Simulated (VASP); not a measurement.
MoH3: single point with PBE

MoH3:

```xyz
4
Lattice="1.6304 -2.9664 0.0000 1.6304 2.9664 0.0000 0.0000 0.0000 2.2975" Properties=species:S:1:pos:R:3 pbc="T T T"
H     1.6304    1.0996    0.0000
H     1.6304   -1.0996    0.0000
H     1.6304    0.0000    1.1487
Mo    0.0000    0.0000    0.0000
```

The cell was generated, and may not be a known phase.

```json
{
 "Program": "VASP 6.6.1",
 "Task": "single point",
 "Functional": "PBE",
 "Potentials or basis": "VASP PAW PBE potentials, release 64 (H, Mo_sv)",
 "Cutoff": "500 eV",
 "k mesh": "6 × 6 × 8",
 "Occupations": "gaussian, width 0.1 eV",
 "Spin": "no spin polarisation",
 "Dipole correction": "no",
 "Further INCAR settings": "ALGO = Normal; EDIFF = 1e-06; NBANDS = 16"
}
```

| Quantity | Value |
| --- | --- |
| Pressure | 38.3 GPa |
| Largest force | 0.099 eV/Å |
| Band gap on the k mesh | zero (an odd number of electrons rules out a gap without spin polarisation) |

Forces on the atoms (eV/Å):
```
H    0.000 -0.099  0.000
H    0.000  0.099  0.000
H    0.000  0.000  0.000
Mo   0.000  0.000  0.000
```

Stress tensor (GPa, compression positive):
```
 -6.15   0.00   0.00
  0.00  20.79   0.00
  0.00   0.00 100.40
```

Levels at points of the mesh, in eV from the Fermi level:
| k point | band 6 | band 7 | band 8 | band 9 | band 10 | band 11 |
| --- | --- | --- | --- | --- | --- | --- |
| (0.00, 0.00, 0.00) | -6.07 | -4.58 | -2.78 | -1.59 | 3.75 | 3.94 |
| (0.50, 0.00, 0.00) | -9.12 | -4.85 | -0.07 | 0.64 | 2.12 | 2.83 |
| (0.50, 0.50, 0.00) | -8.11 | -4.98 | 0.03 | 0.92 | 3.22 | 3.62 |
| (0.00, 0.00, 0.50) | -5.18 | -3.56 | -3.07 | -1.62 | -0.76 | 1.18 |
| (0.50, 0.00, 0.50) | -6.26 | -3.87 | -3.86 | 1.27 | 3.56 | 4.08 |
| (0.50, 0.50, 0.50) | -5.79 | -4.51 | -3.98 | -3.97 | 1.32 | 3.26 |

Wall time 20 s on 1 thread of Intel Xeon 8481C (shared host), peak memory 0.15 GiB.

Caveat: the k points lie up to 0.37 Å⁻¹ apart, too coarse for converged energies and pressures of a metal; an odd number of electrons without spin polarisation forces a metal; a magnetic or distorted state may lie lower.
